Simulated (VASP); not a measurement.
# Co: single point with RPBE

Crystal: Co.

```xyz
2
Lattice="0.0000 2.4864 2.4864 2.4864 0.0000 2.4864 2.4864 2.4864 0.0000" Properties=species:S:1:pos:R:3 pbc="T T T"
Co    0.6216    0.6216    0.6216
Co    4.3511    4.3511    4.3511
```

```
Program             : VASP 6.6.1
Task                : single point
Functional          : RPBE
Potentials or basis : VASP PAW PBE potentials, release 64 (Co)
Cutoff              : 520 eV
k mesh              : 11 × 11 × 11
Occupations         : fermi-dirac, width 0.1 eV
Spin                : no spin polarisation
```

| Item | Value |
| --- | --- |
| Pressure | -0.7 GPa |
| Band gap on the k mesh | zero (band 9 reaches 6.51 eV, above the bottom of band 10 at 5.85 eV) |

Levels at points of the mesh, in eV from the Fermi level:
```tsv
k point	band 6	band 7	band 8	band 9	band 10	band 11	band 12	band 13
(0.00, 0.00, 0.00)	-2.73	-0.98	-0.98	-0.98	0.27	0.27	12.98	12.98
```

It took 59 s on 1 thread of AMD EPYC 7R13 (shared host), peak memory 0.14 GiB.

Caveat: the PAW data sets were made with another functional, which shifts forces and pressure a little; the run has no spin polarisation. Spin polarisation is off, so any magnetic state and its effect on volume and gap are missing.
